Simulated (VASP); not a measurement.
# Zr3MoS2 (an interface model) in VASP: relaxation of the atoms with PBEsol+D4

Aim: the relaxation of the atoms of Zr3MoS2 (an interface model) with PBEsol+D4.

All numbers are computed with VASP 6.6.1; they aren't measurements. Logs are shortened: lines on timing, memory, paths and dates and some standing lists are left out, and cuts for length are marked.

### 1 The cell of the first run

The cell holds layers of an interface, 6 atoms: a = 3.125 Å, b = 3.125 Å, c = 25.111 Å, α = 90.00°, β = 90.00°, γ = 120.00°.

### 2 Relaxation of the atoms, PBEsol+D4

Input file INCAR:

```
SYSTEM = Zr3MoS2
PREC     = Accurate       ! precision mode
ENCUT    = 450            ! plane-wave cutoff, eV
EDIFF    = 1E-7           ! SCF threshold, eV
ISMEAR   = 1              ! smearing method
SIGMA    = 0.1            ! smearing width, eV
LREAL    = .False.        ! projectors in reciprocal space
LASPH    = .True.         ! aspherical terms in the spheres
NELM     = 120            ! most SCF steps
ALGO     = Normal         ! electronic algorithm
ISIF     = 2              ! what is computed and relaxed
LWAVE    = .False.        ! write WAVECAR
LCHARG   = .False.        ! write CHGCAR
LDIPOL   = .True.       
IDIPOL   = 3            
DIPOL    = 0.5 0.5 0.497
GGA      = PS             ! functional
IVDW     = 13             ! dispersion correction
IBRION   = 2              ! ionic algorithm
NSW      = 80             ! ionic steps
EDIFFG   = -0.02          ! ionic threshold
GGA_COMPAT= .False.      
NELMIN   = 4            
NELMDL   = -8
```

Input file KPOINTS:

```
Automatic mesh
0
Gamma
  12 12 1
  0 0 0
```

Input file POSCAR:

```
Zr3MoS2
1.0
    3.1251710182      0.0000000000      0.0000000000
   -1.5625855091      2.7064774930      0.0000000000
    0.0000000000      0.0000000000     25.1112758848
Zr S Mo
3 2 1
Selective dynamics
Direct
    0.3333333333      0.6666666667      0.2787592328  F F F
    0.6666666667      0.3333333333      0.3766161192  T T T
    0.3333333333      0.6666666667      0.4795858675  T T T
    0.6666666667      0.3333333333      0.5513754583  T T T
    0.6666666667      0.3333333333      0.6800354736  T T T
    0.3333333333      0.6666666667      0.6183867983  T T T
```

Potentials or basis: VASP PAW PBE potentials, release 64 (Zr_sv, S, Mo_sv).

The run is started by

```
$ cat potpaw_PBE.64/Zr_sv/POTCAR potpaw_PBE.64/S/POTCAR potpaw_PBE.64/Mo_sv/POTCAR > POTCAR
$ mpirun -np 1 vasp_std > vasp.out
```

OUTCAR:

```text
SYSTEM = Zr3MoS2
   PREC = Accurate
   ENCUT = 450
   EDIFF = 1E-7
   ISMEAR = 1
   LREAL = .False.
   LASPH = .True.
   NELM = 120
   ISIF = 2
   GGA = PS
   IVDW = 13
   IBRION = 2
   NSW = 80
   EDIFFG = -0.02
   NELMIN = 4
   NELMDL = -8

 ion  position               nearest neighbor table
   1  0.333  0.667  0.279-   2 3.05   2 3.05   2 3.05
   2  0.667  0.333  0.377-   1 3.05   1 3.05   1 3.05   3 3.15   3 3.15   3 3.15
   3  0.333  0.667  0.480-   4 2.55   4 2.55   4 2.55   2 3.15   2 3.15   2 3.15   6 3.49
   4  0.667  0.333  0.551-   6 2.47   6 2.47   6 2.47   3 2.55   3 2.55   3 2.55
   5  0.667  0.333  0.680-   6 2.38   6 2.38   6 2.38
   6  0.333  0.667  0.618-   5 2.38   5 2.38   5 2.38   4 2.47   4 2.47   4 2.47   3 3.49

  LATTYP: Found a hexagonal cell.
 ALAT       =     3.1251710182
 C/A-ratio  =     8.0351685519

  Lattice vectors:

 A1 = (   3.1251710182,   0.0000000000,   0.0000000000)
 A2 = (  -1.5625855091,   2.7064774930,   0.0000000000)
 A3 = (   0.0000000000,   0.0000000000,  25.1112758848)

Analysis of symmetry for initial positions (statically):
=====================================================================
 Subroutine PRICEL returns:
 Original cell was already a primitive cell.

 Routine SETGRP: Setting up the symmetry group for a
 hexagonal supercell.

 Subroutine GETGRP returns: Found  6 space group operations
 (whereof  6 operations were pure point group operations)
 out of a pool of 24 trial point group operations.

The static configuration has the point symmetry C_3v.

Analysis of symmetry for dynamics (positions and initial velocities):
=====================================================================
 Subroutine PRICEL returns:
 Original cell was already a primitive cell.

 Routine SETGRP: Setting up the symmetry group for a
 hexagonal supercell.

 Subroutine GETGRP returns: Found  6 space group operations
 (whereof  6 operations were pure point group operations)
 out of a pool of 24 trial point group operations.

The dynamic configuration has the point symmetry C_3v.

Analysis of constrained symmetry for selective dynamics:
=====================================================================
 Subroutine PRICEL returns:
 Original cell was already a primitive cell.

 Routine SETGRP: Setting up the symmetry group for a
 hexagonal supercell.

 Subroutine GETGRP returns: Found  6 space group operations
 (whereof  6 operations were pure point group operations)
 out of a pool of 24 trial point group operations.

The constrained configuration has the point symmetry C_3v.

 Subroutine INISYM returns: Found  6 space group operations
 (whereof  6 operations are pure point group operations),
 and found     1 'primitive' translations

----------------------------------------------------------------------------------------

                                     Primitive cell

  volume of cell :     212.3963

  direct lattice vectors                    reciprocal lattice vectors
     3.125171018  0.000000000  0.000000000     0.319982489  0.184741976  0.000000000
    -1.562585509  2.706477493  0.000000000     0.000000000  0.369483952  0.000000000
     0.000000000  0.000000000 25.111275885     0.000000000  0.000000000  0.039822748

  length of vectors
     3.125171018  3.125171018 25.111275885     0.369483952  0.369483952  0.039822748

  position of ions in fractional coordinates (direct lattice)
     0.333333333  0.666666667  0.278759233
     0.666666667  0.333333333  0.376616119
     0.333333333  0.666666667  0.479585867
     0.666666667  0.333333333  0.551375458
     0.666666667  0.333333333  0.680035474
     0.333333333  0.666666667  0.618386798

  ion indices of the primitive-cell ions
   primitive index   ion index
                 1           1
                 2           2
                 3           3
                 4           4
                 5           5
                 6           6

----------------------------------------------------------------------------------------

 KPOINTS: Automatic mesh

Automatic generation of k-mesh.
 Grid dimensions read from file:
 generate k-points for:   12   12    1

 Generating k-lattice:

  Cartesian coordinates                     Fractional coordinates (reciprocal lattice)
     0.026665207  0.015395165  0.000000000     0.083333333  0.000000000  0.000000000
     0.000000000  0.030790329  0.000000000     0.000000000  0.083333333  0.000000000
     0.000000000  0.000000000  0.039822748     0.000000000  0.000000000  1.000000000

  Length of vectors
     0.030790329  0.030790329  0.039822748

  Shift w.r.t. Gamma in fractional coordinates (k-lattice)
     0.000000000  0.000000000  0.000000000

 Subroutine IBZKPT returns following result:
 ===========================================

 Found     19 irreducible k-points:

 Following reciprocal coordinates:
            Coordinates               Weight
  0.000000  0.000000  0.000000      1.000000
  0.083333  0.000000  0.000000      6.000000
  0.166667  0.000000  0.000000      6.000000
  0.250000  0.000000  0.000000      6.000000
  0.333333  0.000000  0.000000      6.000000
  0.416667 -0.000000  0.000000      6.000000
[... 11 lines left out ...]
  0.333333  0.250000  0.000000     12.000000
  0.333333  0.333333  0.000000      2.000000
   k-points           NKPTS =     19   k-points in BZ     NKDIM =     19   number of bands    NBANDS=     37
   number of dos      NEDOS =    301   number of ions     NIONS =      6
   total plane-waves  NPLWV = 103680
   dimension x,y,z NGX =    24 NGY =   24 NGZ =  180
   dimension x,y,z NGXF=    48 NGYF=   48 NGZF=  360
   ions per type =               3   2   1
   NGX,Y,Z   is equivalent  to a cutoff of  12.77, 12.77, 11.92 a.u.
   NGXF,Y,Z  is equivalent  to a cutoff of  25.53, 25.53, 23.83 a.u.
 SYSTEM =  Zr3MoS2
   PREC   = accura    normal or accurate (medium, high low for compatibility)
   ISTART =      0    job   : 0-new  1-cont  2-samecut
   ICHARG =      2    charge: 1-file 2-atom 10-const
   ISPIN  =      1    spin polarized calculation?
   LNONCOLLINEAR =      F non collinear calculations
   LSORBIT =      F    spin-orbit coupling
   LASPH  =      T    aspherical Exc in radial PAW
   ENCUT  =  450.0 eV  33.07 Ry    5.75 a.u.   5.41  5.41 43.43*2*pi/ulx,y,z
   NELM   =    120;   NELMIN=  4; NELMDL= -8     # of ELM steps
   EDIFF  = 0.1E-06   stopping-criterion for ELM
   LREAL  =      F    real-space projection
   EDIFFG = -.2E-01   stopping-criterion for IOM
   NSW    =     80    number of steps for IOM
   IBRION =      2    ionic relax: 0-MD 1-quasi-New 2-CG
   NFREE  =      1    steps in history (QN), initial steepest desc. (CG)
   ISIF   =      2    stress and relaxation
   ISYM   =      2    0-nonsym 1-usesym 2-fastsym
   POTIM  = 0.5000    time-step for ionic-motion
   TEBEG  =    0.0;   TEEND  =   0.0 temperature during run
   PSTRESS=    0.0 pullay stress
   NELECT =      62.0000    total number of electrons
   NUPDOWN=      -1.0000    fix difference up-down
   EMIN   =  10.00;   EMAX   =-10.00  energy-range for DOS
   EFERMI =   0.00;   METHOD = LEGACY
   ISMEAR =     1;   SIGMA  =   0.10  broadening in eV -4-tet -1-fermi 0-gaus
   EFERMI_NEDOS =   21; number of points for ismear=-14 and -15
   IALGO  =     38    algorithm
   IMIX   =      4    mixing-type and parameters
     AMIX     =   0.40;   BMIX     =  1.00
     AMIX_MAG =   1.60;   BMIX_MAG =  1.00
  volume/ion in A,a.u.               =      35.40       238.89
  Fermi-wavevector in a.u.,A,eV,Ry     =   1.085983  2.052210 16.046157  1.179359
  Thomas-Fermi vector in A             =   2.222109
   LORBIT       =      0    0 simple, 1 ext, 2 COOP (PROOUT), +10 PAW based schemes
   GGA     = PS    functional components
   LHFCALC =     F    Hartree Fock is set to
   AEXX    =    0.0000 exact exchange contribution
   IVDW    =    13    specifies the selected vdW correction
   LEPSILON=     F    determine dielectric tensor
   LRPA    =     F    only Hartree local field effects (RPA)
 conjugate gradient relaxation of ions
 non-spin polarized calculation
 Methfessel and Paxton  Order N= 1 SIGMA  =   0.10
  energy-cutoff  :      450.00
  volume of cell :      212.40
 maximum number of plane-waves:      4675
 NGX is ok and might be reduce to    24
   NGX = 11   NGY = 11   NGZ = 87

--------------------------------------- Ionic step        1  -------------------------------------------

 number of electron      62.0000000 magnetization

 Free energy of the ion-electron system (eV)
  ---------------------------------------------------
  ext. energy  EPLUGINS =         0.00000000
  ---------------------------------------------------
  free energy    TOTEN  =       -50.05957657 eV

  energy without entropy =      -50.05973299  energy(sigma->0) =      -50.05962871

------------------------ aborting loop because EDIFF is reached ----------------------------------------

  DFT-D4 for vdW energy calculation

  Edisp (eV):   -1.02374
[... 29 lines left out ...]
  FREE ENERGIE OF THE ION-ELECTRON SYSTEM (eV)
  ---------------------------------------------------
  free  energy   TOTEN  =       -51.0833140327 eV

  energy  without entropy=      -51.0834704548  energy(sigma->0) =      -51.08336617

 dipolmoment           0.000000      0.000000     -0.001362 electrons x Angstroem

--------------------------------------- Ionic step        2  -------------------------------------------

 number of electron      62.0000000 magnetization

------------------------ aborting loop because EDIFF is reached ----------------------------------------
[... 215 lines left out ...]
--------------------------------------- Ionic step        7  -------------------------------------------

 number of electron      62.0000000 magnetization

 dipolmoment           0.000000      0.000000      0.009365 electrons x Angstroem

 Free energy of the ion-electron system (eV)
  ---------------------------------------------------
  ext. energy  EPLUGINS =         0.00000000
  ---------------------------------------------------
  free energy    TOTEN  =       -50.06186824 eV

  energy without entropy =      -50.06127179  energy(sigma->0) =      -50.06166942

 E-fermi :   2.9995     XC(G=0):  -6.6304

 val. band max:        2.9726065402   @ k =   0.0833   0.0833   0.0000
 cond. band min:       3.0014365043   @ k =   0.1667   0.0000   0.0000
 fundamental gap:      0.0288299641
 Fermi energy:         2.9994904485

 k-point     1 :       0.0000    0.0000    0.0000
  band No.  band energies     occupation
      1     -58.8365      2.00000
      2     -45.6807      2.00000
      3     -45.4792      2.00000
      4     -45.1878      2.00000
      5     -33.1341      2.00000
      6     -32.7518      2.00000
[... 749 lines left out ...]
     36       4.3094     -0.00000
     37       4.8456     -0.00000

------------------------ aborting loop because EDIFF is reached ----------------------------------------

 vacuum level on the upper side and lower side of the slab       (xc-potential included)        -0.046        -0.289

  DFT-D4 for vdW energy calculation

  Edisp (eV):   -1.02343

  FORCE on cell =-STRESS in cart. coord.  units (eV):
  Direction    XX          YY          ZZ          XY          YZ          ZX
  --------------------------------------------------------------------------------------
  -------------------------------------------------------------------------------------
  Total       3.05187     3.05187    -0.00916    -0.00000     0.00000    -0.00000
  in kB      23.02129    23.02129    -0.06907    -0.00000     0.00000    -0.00000
  external pressure =       15.32 kB  Pullay stress =        0.00 kB
[... 21 lines left out ...]
  FREE ENERGIE OF THE ION-ELECTRON SYSTEM (eV)
  ---------------------------------------------------
  free  energy   TOTEN  =       -51.0852999247 eV

  energy  without entropy=      -51.0847034841  energy(sigma->0) =      -51.08510111

 reached required accuracy - stopping structural energy minimisation

 vacuum level on the upper side and lower side of the slab         7.538         7.292
```

It took 14 min on 1 thread of Intel Xeon 8259CL, shared host; peak memory 0.4 GiB.

Results:

```yaml
Free_energy: -51.0853 eV
Energy_gained_by_relaxing: 0.3 meV/atom
Ionic_steps: 7
Band_gap_on_the_k_mesh: zero (bands 31 and 32 overlap by 0.86 eV)
Dispersion_energy_per_atom: -0.171 eV
```

Step by step:
```tsv
step	energy change (eV)	largest force on free atoms (eV/Å)	pressure (GPa)
1	0.0000	0.1402	1.41
2	-0.0012	0.0900	1.52
3	-0.0012	0.0913	1.52
4	-0.0019	0.0402	1.53
5	-0.0020	0.0243	1.54
6	-0.0020	0.0214	1.54
7	-0.0020	0.0132	1.53
```

Final structure:
```yaml
crystal:
  lattice:
    - [3.12517, 0.00000, 0.00000]
    - [-1.56259, 2.70648, 0.00000]
    - [0.00000, 0.00000, 25.11128]
  atoms:
    - { symbol: Zr, position: [0.33333, 0.66667, 0.27876] }
    - { symbol: Zr, position: [0.66667, 0.33333, 0.37587] }
    - { symbol: Zr, position: [0.33333, 0.66667, 0.47990] }
    - { symbol: S, position: [0.66667, 0.33333, 0.55144] }
    - { symbol: S, position: [0.66667, 0.33333, 0.67989] }
    - { symbol: Mo, position: [0.33333, 0.66667, 0.61854] }
```

Caveat: the PAW data sets were made with another functional, which shifts forces and pressure a little.

The gap in the log of VASP goes by the Fermi energy; the results here count the filled bands.